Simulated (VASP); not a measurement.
Crystal: AlO2.

```xyz
6
Lattice="2.2762 1.3142 3.6748 -2.2762 1.3142 3.6748 0.0000 -2.6284 3.6748" Properties=species:S:1:pos:R:3 pbc="T T T"
Al    0.0000    0.0000    8.7778
Al    0.0000    0.0000    2.1757
O     0.9824   -0.5672    3.9055
O     0.0000    1.1344    3.9055
O    -0.9824   -0.5672    3.9055
O     0.0000    0.0000   10.4330
```

Base run:

| Item | Value |
| --- | --- |
| Program | VASP 6.6.1 |
| Functional | PBE |
| Potentials or basis | VASP PAW PBE potentials, release 64 (Al, O) |
| Cutoff | 520 eV |
| k mesh | 6 × 6 × 6 |
| Occupations | gaussian, width 0.1 eV |
| Spin | no spin polarisation |

Its results: pressure 4.6 GPa; largest force 5.265 eV/Å.

Problem. The run is repeated on the same cell with these changes: spin from no spin polarisation to collinear spin, ferromagnetic start; further incar settings from ALGO = Normal; EDIFF = 1e-06; NBANDS = 24 to ALGO = Normal; EDIFF = 1e-07; NBANDS = 28. What comes out?

Solution. Pressure 5.0 GPa; net moment 0.70 μB per cell; site moments Al -0.00, +0.03; O +0.16, +0.07 μB; largest force 5.208 eV/Å.

Caveats: forces of over 1 eV/Å act on the atoms, so gaps and moduli don't describe the material at rest.

Timing: of two timed runs behind this (PBE single point; inputs of 6 atoms), the shorter took 55 s of wall time and the longer 2.6 min, on one MPI rank of Intel Xeon Platinum 8488C (Sapphire Rapids). Launch command: `mpirun -np 1 vasp_std > vasp.out`. The hosts were shared, so the times are rough.
